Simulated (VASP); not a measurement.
SiMo3: single point with PBEsol

Crystal: SiMo3.

```xyz
8
Lattice="4.8616 0.0000 0.0000 0.0000 4.8616 0.0000 0.0000 0.0000 4.8616" Properties=species:S:1:pos:R:3 pbc="T T T"
Si    0.0000    0.0000    0.2700
Si    2.4308    2.4308    2.4308
Mo    1.2154    0.0000    2.4308
Mo    2.4308    3.6462    0.0000
Mo    3.6462    0.0000    2.4308
Mo    2.4308    1.2154    0.0000
Mo    0.0000    2.4308    3.6462
Mo    0.0000    2.4308    1.2154
```

This cell differs from its parent crystal: atom 1 (Si) moved +0.270 Å along Cartesian [0 0 1].

* Program: VASP 6.6.1
* Task: single point
* Functional: PBEsol
* Potentials or basis: VASP PAW PBE potentials, release 64 (Si, Mo_sv)
* Cutoff: 520 eV
* k mesh: 8 × 8 × 8
* Occupations: gaussian, width 0.15 eV
* Spin: no spin polarisation

* Pressure: 2.3 GPa
* Largest force: 2.998 eV/Å
* Band gap on the k mesh: zero (bands 46 and 47 overlap by 2.37 eV)

Forces in eV/Å, atoms in the order of the input:
```
Si   0.000  0.000 -2.998
Si   0.000  0.000  0.168
Mo   0.322  0.000  1.214
Mo   0.000  0.002  0.019
Mo  -0.322  0.000  1.214
Mo   0.000 -0.002  0.019
Mo   0.000  0.000  0.176
Mo   0.000  0.000  0.188
```

Stress tensor (GPa, compression positive):
```
1.58 0.00 0.00
0.00 1.40 0.00
0.00 0.00 4.01
```

Levels at points of the mesh, in eV from the Fermi level:
```
           k point  band 42  band 43  band 44  band 45  band 46  band 47  band 48  band 49  band 50  band 51
(0.00, 0.00, 0.00)    -2.17    -1.64    -1.59     1.20     1.23     1.28     2.06     2.43     2.44     2.67
(0.50, 0.00, 0.00)    -2.26    -1.76    -1.75     0.20     0.28     0.90     0.96     1.52     1.54     1.57
(0.00, 0.50, 0.00)    -2.38    -1.74    -1.73     0.25     0.27     0.89     0.95     1.53     1.54     1.64
(0.00, 0.00, 0.50)    -2.37    -1.76    -1.67     0.23     0.30     0.85     0.91     1.53     1.55     1.58
(0.50, 0.50, 0.00)    -1.31    -1.20    -0.86    -0.85    -0.73    -0.71    -0.48    -0.09     0.25     0.81
(0.00, 0.50, 0.50)    -1.29    -1.18    -0.95    -0.89    -0.74    -0.67    -0.43    -0.10     0.27     0.86
(0.50, 0.00, 0.50)    -1.32    -1.12    -1.04    -0.86    -0.72    -0.70    -0.41    -0.11     0.19     0.84
(0.50, 0.50, 0.50)    -1.77    -1.25    -1.21    -1.21    -1.14    -1.14    -1.05     1.26     1.26     1.28
```

Run time: 20 min on 1 thread of Intel Xeon 8481C, on a shared host, peak memory 0.62 GiB.

Caveat: the cell differs from its parent crystal (atom 1 (Si) moved +0.270 Å along Cartesian [0 0 1]); the PAW data sets were made with another functional, which shifts forces and pressure a little.
